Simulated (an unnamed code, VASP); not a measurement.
**Two plane-wave programs on CdHgP**

```
CELL_PARAMETERS angstrom
-4.90075 0.00297 0.01071
0.01337 0.01164 -6.31612
0.00588 -9.80298 0.01998
ATOMIC_POSITIONS crystal
Cd 0.99904 0.23158 0.50036
Cd 0.99910 0.23135 0.00036
Cd 0.00097 0.73169 0.49965
Cd 0.00113 0.73132 0.99964
Hg 0.49981 0.05084 0.74995
Hg 0.50031 0.05020 0.25012
Hg 0.50080 0.55087 0.75014
Hg 0.50028 0.55012 0.25014
P 0.49963 0.46800 0.49999
P 0.49957 0.46804 0.99993
P 0.99945 0.96809 0.74998
P 0.99991 0.96790 0.24975
```

Change from the starting cell: cell x2, atoms moved at random (sigma 0.15 Å) and cell strained at random (1.5 %), then relaxed without symmetry.

Alike in both runs: functional PBE; k mesh 4 × 4 × 2; occupations gaussian, width 0.2 eV; no spin polarisation.

The unnamed code relaxed the structure, and its values are those at the end. VASP's run is a single point on that final structure, the one shown.

|  | VASP | unnamed code |
| --- | --- | --- |
| version | VASP 6.6.1 | unnamed code |
| potentials or method | VASP PAW PBE potentials, release 64 (Cd, Hg, P), cutoff 520 eV | scalar-relativistic, plane waves, PAW |
| valence electrons in the cell | 116 | 180 |

```tsv
	VASP	unnamed code	unnamed code less VASP
gap on the k mesh at the Fermi level (eV)	none	none	-
pressure (GPa)	0.2	0.0	-0.25
rms of the force components (eV/Å)	0.008	0.002	-0.0062
```

A gap of «none» marks a metal or a gap that the smearing closes. VASP's potentials hold 116 valence electrons a cell and the unnamed code's 180, so a difference there can come from the potentials and not from the codes.

Spin-orbit coupling is off throughout.

Run times:

|  | unnamed code | VASP |
| --- | --- | --- |
| wall time | 105 s | not given |
| run on | 1 thread | 1 core |
| processor | AMD EPYC 9R45 (Zen 5) | Intel Xeon 6975P-C (Granite Rapids) |
| launch command | `dft run input.yaml --threads 1 --pin off --max-ram 2048MiB --backend cpu --events-out ev --progress --plain --runs-dir out` | `mpirun -np 1 vasp_std > vasp.out` |

Each time is that of a single run on a host shared with other jobs, which can slow it. The unnamed code's time covers its whole relaxation, of 6 steps. The unnamed code was a development build.
